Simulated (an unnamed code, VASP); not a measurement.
## S in VASP and in the unnamed code

```
S
1.0
    14.00000    0.00000    0.00000
     0.00000   14.40000    0.00000
     0.00000    0.00000   14.80000
S
1
Direct
  0.50000 0.50000 0.50000
```

Alike in both runs: task single point; functional RPBE; k mesh 1 × 1 × 1; occupations fermi-dirac, width 0.01 eV; collinear spin.

```csv
,VASP,unnamed code
version,VASP 6.6.1,unnamed code
potentials or method,"VASP PAW PBE potentials, release 64 (S)","plane waves (420 eV) with PAW, scalar-relativistic"
plane-wave cutoff (eV),520,420
valence electrons in the cell,6,6
```

|  | VASP | unnamed code | unnamed code less VASP |
| --- | --- | --- | --- |
| gap on the k mesh at the Fermi level (eV) | 6.50 | 0.62 | -5.878 |
| net moment per atom (μB) | 0.00 | 2.00 | +2.000 |
| size of the moment on the site where the two differ most (μB) | 0.00 | 2.00 | +2.000 |

The net moments are unlike, so the other rows may belong to different states. VASP's potentials were made for PBE, not for RPBE. Site moments also hang on the region over which each program counts them.
